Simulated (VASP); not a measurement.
# Zn12H (a cell with a defect) in VASP: further runs

The runs below take Zn12H (a cell with a defect) through single point, with PBEsol.

Everything below comes from runs of VASP 6.6.1. Logs are shortened: lines on timing, memory, paths and dates and some standing lists are left out, and cuts for length are marked.

**1. The cell of the first run**

The cell holds a defect, 13 atoms: a = 5.320 Å, b = 7.980 Å, c = 4.937 Å, α = 90.00°, β = 90.00°, γ = 120.00°.

**2. Single point, PBEsol**

INCAR reads:

```
PREC = Accurate ; ENCUT = 400
EDIFF = 1E-6 ; ISMEAR = -1
SIGMA = 0.05 ; LREAL = False
LASPH = True ; NELM = 120
ALGO = Normal ; ISIF = 2
LWAVE = False ; LCHARG = True
GGA = PS ; LELF = True
LVHAR = True ; NBANDS = 84
GGA_COMPAT = False
```

KPOINTS reads:

```
regular mesh
0
Gamma
  2 2 2
```

POSCAR reads:

```
Zn12H
1.0
    5.3200000000      0.0000000000      0.0000000000
   -3.9900000000      6.9108830000      0.0000000000
    0.0000000000      0.0000000000      4.9369600000
Zn H
12 1
Direct
    0.0495242217      0.0233255287     -0.1236793492
    0.1734062154      0.2064714451      0.3624092559
   -0.0315775703      0.3946384275      0.0505574281
    0.1960339043      0.5564411957      0.5207658154
    0.0119428086      0.7039187322      0.0032813715
    0.0948256172      0.8374617252      0.4989305159
    0.5377835691      0.0016061623      0.1053684859
    0.7696819536      0.2372200484      0.6024557623
    0.4909415404      0.3587240589     -0.0597128597
    0.6602929523      0.5096888487      0.4672308465
    0.4987342907      0.6687133902      0.0040308206
    0.6198427737      0.8449282096      0.5492448794
    0.4732067062      0.0189121998      0.5637882422
```

Potentials or basis: VASP PAW PBE potentials, release 64 (Zn, H).

On the command line:

```
> cat potpaw_PBE.64/Zn/POTCAR potpaw_PBE.64/H/POTCAR > POTCAR
> mpirun -np 1 vasp_std > vasp.out
```

OUTCAR:

```text
PREC = Accurate
   ENCUT = 400
   EDIFF = 1E-6
   ISMEAR = -1
   LREAL = False
   LASPH = True
   NELM = 120
   ISIF = 2
   GGA = PS

 ion  position               nearest neighbor table
   1  0.050  0.023  0.876-   6 2.47   5 2.53   9 2.55  12 2.57   2 2.71   2 2.84   7 2.87   7 2.92
                            11 2.95
   2  0.173  0.206  0.362-  10 2.56   8 2.57   9 2.57   1 2.71   3 2.73   1 2.84   6 2.84   4 2.84

   3  0.968  0.395  0.051-   5 2.37   9 2.47   8 2.50  11 2.57   4 2.64   2 2.73   7 2.82   4 2.90
                             8 2.97   9 2.98  10 3.04
   4  0.196  0.556  0.521-  12 2.28   8 2.45   6 2.56   3 2.64  10 2.69  10 2.70  11 2.77   2 2.84
                             3 2.90  11 2.91   5 3.03
   5  0.012  0.704  0.003-   3 2.37   1 2.53  11 2.60   6 2.62   6 2.66   7 2.66  11 2.74   9 2.78
                            10 2.87   4 3.03
   6  0.095  0.837  0.499-  13 1.83   1 2.47  10 2.48   4 2.56  12 2.57   5 2.62   5 2.66  12 2.77
                             7 2.82   2 2.84
   7  0.538  0.002  0.105-  11 2.61   5 2.66  12 2.66   6 2.82   3 2.82   1 2.87   1 2.92   8 2.96
                             8 2.98
   8  0.770  0.237  0.602-  13 1.68   4 2.45   3 2.50   2 2.57  10 2.60   9 2.71  12 2.83   7 2.96
                             3 2.97   7 2.98
   9  0.491  0.359  0.940-   3 2.47  11 2.47   1 2.55   2 2.57  10 2.58   8 2.71   5 2.78  10 2.82
                             3 2.98
  10  0.660  0.510  0.467-   6 2.48   2 2.56   9 2.58   8 2.60   4 2.69   4 2.70  12 2.82   9 2.82
                             5 2.87  11 2.94   3 3.04
  11  0.499  0.669  0.004-   9 2.47  12 2.55   3 2.57   5 2.60   7 2.61   5 2.74   4 2.77   4 2.91
                            10 2.94   1 2.95  12 2.95
  12  0.620  0.845  0.549-  13 1.90   4 2.28  11 2.55   6 2.57   1 2.57   7 2.66   6 2.77  10 2.82
                             8 2.83  11 2.95
  13  0.473  0.019  0.564-   8 1.68   6 1.83  12 1.90

  LATTYP: Found a simple monoclinic cell.
 ALAT       =     5.3200000000
 B/A-ratio  =     0.9280000000
 C/A-ratio  =     1.3228757068
 COS(beta)  =    -0.1889822292

  Lattice vectors:

 A1 = (   5.3200000000,   0.0000000000,   0.0000000000)
 A2 = (   0.0000000000,   0.0000000000,   4.9369600000)
 A3 = (  -1.3300000000,  -6.9108830000,   0.0000000000)

Analysis of symmetry for initial positions (statically):
=====================================================================
 Subroutine PRICEL returns:
 Original cell was already a primitive cell.

 Routine SETGRP: Setting up the symmetry group for a
 simple monoclinic supercell.

 Subroutine GETGRP returns: Found  1 space group operations
 (whereof  1 operations were pure point group operations)
 out of a pool of  4 trial point group operations.
[... 136 lines left out ...]
   EFERMI_NEDOS =   21; number of points for ismear=-14 and -15
   IALGO  =     38    algorithm
   IMIX   =      4    mixing-type and parameters
     AMIX     =   0.40;   BMIX     =  1.00
     AMIX_MAG =   1.60;   BMIX_MAG =  1.00
  volume/ion in A,a.u.               =      13.96        94.22
  Fermi-wavevector in a.u.,A,eV,Ry     =   1.519017  2.870525 31.394246  2.307412
  Thomas-Fermi vector in A             =   2.628059
   LORBIT       =      0    0 simple, 1 ext, 2 COOP (PROOUT), +10 PAW based schemes
   GGA     = PS    functional components
   LHFCALC =     F    Hartree Fock is set to
   AEXX    =    0.0000 exact exchange contribution
   IVDW    =     0    specifies the selected vdW correction
   LEPSILON=     F    determine dielectric tensor
   LRPA    =     F    only Hartree local field effects (RPA)
 non-spin polarized calculation
  energy-cutoff  :      400.00
  volume of cell :      181.51
 maximum number of plane-waves:      3316
 NGX is ok and might be reduce to    36

 number of electron     145.0000062 magnetization

 Free energy of the ion-electron system (eV)
  ---------------------------------------------------
  ext. energy  EPLUGINS =         0.00000000
  ---------------------------------------------------
  free energy    TOTEN  =       -20.79291458 eV

  energy without entropy =      -20.75639121  energy(sigma->0) =      -20.77465289

 E-fermi :   2.9009     XC(G=0): -11.7661

 val. band max:        2.7874662958   @ k =   0.5000   0.0000   0.0000
 cond. band min:       2.9283633034   @ k =   0.0000   0.0000   0.0000
 fundamental gap:      0.1408970076
 Fermi energy:         2.9009168029

 k-point     1 :       0.0000    0.0000    0.0000
  band No.  band energies     occupation
      1      -7.8374      2.00000
      2      -6.0382      2.00000
      3      -5.6396      2.00000
      4      -5.5874      2.00000
      5      -5.4290      2.00000
      6      -5.3934      2.00000
[... 685 lines left out ...]
     83       8.4699      0.00000
     84       8.6008      0.00000

------------------------ aborting loop because EDIFF is reached ----------------------------------------

  FORCE on cell =-STRESS in cart. coord.  units (eV):
  Direction    XX          YY          ZZ          XY          YZ          ZX
  --------------------------------------------------------------------------------------
  -------------------------------------------------------------------------------------
  Total        0.1584606     -0.1537860      7.2107248      2.0321405      1.3406464      0.2166736
  in kB        1.3987081     -1.3574461     63.6479938     17.9374016     11.8336858      1.9125452
  external PRESSURE =      21.2297519 kB  Pullay stress =       0.0000000 kB

 VOLUME and BASIS-vectors are now :
 -----------------------------------------------------------------------------
  energy-cutoff  :      400.00
  volume of cell :      181.51
      direct lattice vectors                 reciprocal lattice vectors
     5.320000000  0.000000000  0.000000000     0.187969925  0.108524482  0.000000000
    -3.990000000  6.910883000  0.000000000     0.000000000  0.144699310  0.000000000
     0.000000000  0.000000000  4.936960000     0.000000000  0.000000000  0.202553798

 POSITION                                       TOTAL-FORCE (eV/Angst)
 -----------------------------------------------------------------------------------
      0.17040      0.16120      4.32636        -0.362307      0.408589      0.641965
      0.09870      1.42690      1.78920        -0.013043     -0.245261      0.158788
      3.57740      2.72730      0.24960         0.752574     -0.977801      0.469828
     -1.17730      3.84550      2.57100        -0.349469     -1.062377     -0.094016
     -2.74510      4.86470      0.01620        -0.114721      0.308364      0.017740
     -2.83700      5.78760      2.46320         0.154617      0.279829     -0.346888
      2.85460      0.01110      0.52020        -0.039689      0.413608     -0.485455
      3.14820      1.63940      2.97430        -0.043017     -0.113926     -0.132791
      1.18050      2.47910      4.64216        -0.180635     -0.306539      0.059098
      1.47910      3.52240      2.30670        -0.007957      0.012411     -0.363204
     -0.01490      4.62140      0.01990        -0.212413      0.390156      0.358340
     -0.07370      5.83920      2.71160         0.601794      1.187556     -0.161010
      2.44200      0.13070      2.78340        -0.185734     -0.294609     -0.122395
 -----------------------------------------------------------------------------------
    total drift:                               -0.002857      0.002353     -0.013240

  FREE ENERGIE OF THE ION-ELECTRON SYSTEM (eV)
  ---------------------------------------------------
  free  energy   TOTEN  =       -20.7929145787 eV

  energy  without entropy=      -20.7563912086  energy(sigma->0) =      -20.77465289
```

Wall time 2.7 min (1 thread of Intel Xeon (Emerald Rapids), shared host); peak memory 0.25 GiB.

What came out:

| Property | Result |
| --- | --- |
| Free energy | -20.7929 eV |
| Pressure | 2.1 GPa |
| Largest force | 1.341 eV/Å |
| Band gap on the k mesh | zero (an odd number of electrons rules out a gap without spin polarisation) |

Forces on the atoms (eV/Å):
```
Zn  -0.362  0.409  0.642
Zn  -0.013 -0.245  0.159
Zn   0.753 -0.978  0.470
Zn  -0.349 -1.062 -0.094
Zn  -0.115  0.308  0.018
Zn   0.155  0.280 -0.347
Zn  -0.040  0.414 -0.485
Zn  -0.043 -0.114 -0.133
Zn  -0.181 -0.307  0.059
Zn  -0.008  0.012 -0.363
Zn  -0.212  0.390  0.358
Zn   0.602  1.188 -0.161
H   -0.186 -0.295 -0.122
```

Caveat: the k points lie up to 0.64 Å⁻¹ apart, too coarse for converged energies and pressures of a metal; the atoms stand as in a frame of molecular dynamics; the PAW data sets were made with another functional, which shifts forces and pressure a little.

**3. Single point, PBEsol**

INCAR reads:

```
PREC     = Accurate       # precision mode
ENCUT    = 400            # plane-wave cutoff, eV
EDIFF    = 1E-6           # SCF threshold, eV
ISMEAR   = -1             # smearing method
SIGMA    = 0.05           # smearing width, eV
LREAL    = False          # projectors in reciprocal space
LASPH    = True           # aspherical terms in the spheres
NELM     = 120            # most SCF steps
ALGO     = Normal         # electronic algorithm
ISIF     = 2              # what is computed and relaxed
LWAVE    = False          # write WAVECAR
LCHARG   = False          # write CHGCAR
GGA      = PS             # functional
NBANDS   = 84             # bands
GGA_COMPAT= False
```

KPOINTS is that of step 2.

POSCAR reads:

```
Zn12H
1.0
    5.3200000000      0.0000000000      0.0000000000
   -3.9900000000      6.9108830000      0.0000000000
    0.0000000000      0.0000000000      4.9369600000
Zn H
12 1
Direct
    0.0601764387      0.0170021689     -0.1344957221
    0.1689752143      0.1882827419      0.3430248574
   -0.0178743837      0.3845384157      0.0516309632
    0.1865806872      0.5594509414      0.5411427275
    0.0169509767      0.7095185955     -0.0313958387
    0.0896551803      0.8495151777      0.4751101893
    0.5467917651     -0.0086385488      0.1581945165
    0.7616470932      0.2270332170      0.6215160747
    0.5254495114      0.3827296743     -0.0617991639
    0.6787939946      0.5183418675      0.4709780918
    0.4976009908      0.6770770103     -0.0138344244
    0.6741404550      0.8534654689      0.5423783057
    0.4500270849     -0.0254526086      0.6022329531
```

Potentials or basis: VASP PAW PBE potentials, release 64 (Zn, H).

On the command line:

```
> cat potpaw_PBE.64/Zn/POTCAR potpaw_PBE.64/H/POTCAR > POTCAR
> mpirun -np 1 vasp_std > vasp.out
```

Run time: 2.4 min. Hardware: 1 thread of Intel Xeon (Emerald Rapids), shared host; peak memory 0.25 GiB.

It converged, with:

```
Free energy            : -20.2281 eV
Pressure               : 3.1 GPa
Largest force          : 1.989 eV/Å
Band gap on the k mesh : zero (an odd number of electrons rules out a gap without spin polarisation)
```

Forces on the atoms (eV/Å):
```
Zn  -0.135  1.506  1.230
Zn  -0.082  0.369  0.131
Zn   0.532 -0.283  0.752
Zn   0.193 -0.590 -0.323
Zn   0.306 -0.492  0.563
Zn   1.752 -0.032 -0.941
Zn  -0.276  0.674 -1.092
Zn  -0.168 -0.342 -0.425
Zn  -0.369 -0.909  0.358
Zn  -0.253 -0.533 -0.682
Zn  -0.155  0.256  0.608
Zn  -1.408  0.077 -0.198
H    0.063  0.300  0.018
```

Stress tensor (GPa, compression positive):
```
 1.93  0.46  1.00
 0.46 -1.55  0.39
 1.00  0.39  8.92
```

Levels at points of the mesh, in eV from the Fermi level:
| k point | band 68 | band 69 | band 70 | band 71 | band 72 | band 73 | band 74 | band 75 | band 76 | band 77 |
| --- | --- | --- | --- | --- | --- | --- | --- | --- | --- | --- |
| (0.00, 0.00, 0.00) | -2.93 | -2.23 | -1.03 | -0.29 | -0.20 | 0.36 | 0.59 | 0.94 | 1.75 | 1.88 |
| (0.50, 0.00, 0.00) | -1.75 | -1.52 | -1.30 | -1.07 | -0.94 | -0.53 | -0.06 | 0.20 | 0.47 | 2.23 |
| (0.00, 0.50, 0.00) | -2.49 | -2.29 | -2.10 | -2.02 | -1.86 | 0.10 | 0.76 | 1.92 | 1.98 | 2.11 |
| (0.50, 0.50, 0.00) | -2.18 | -1.90 | -1.63 | -0.44 | 0.21 | 0.64 | 0.86 | 1.47 | 1.80 | 2.29 |
| (0.00, 0.00, 0.50) | -2.64 | -2.47 | -2.12 | -1.75 | -1.31 | -0.23 | 0.12 | 1.77 | 2.02 | 2.37 |
| (0.50, 0.00, 0.50) | -5.13 | -1.57 | -0.98 | -0.53 | -0.37 | 1.22 | 1.53 | 2.31 | 2.48 | 3.36 |
| (0.00, 0.50, 0.50) | -2.31 | -1.98 | -1.63 | -1.35 | -1.08 | -0.52 | -0.23 | 0.16 | 0.30 | 1.71 |
| (0.50, 0.50, 0.50) | -3.93 | -3.13 | -2.65 | -2.55 | -2.31 | 2.65 | 3.52 | 4.14 | 4.20 | 4.36 |

Caveat: the k points lie up to 0.64 Å⁻¹ apart, too coarse for converged energies and pressures of a metal; the atoms stand as in a frame of molecular dynamics; the PAW data sets were made with another functional, which shifts forces and pressure a little.

(Continued in part 2 of 2.)

The gap in the log of VASP goes by the Fermi energy; the results here count the filled bands.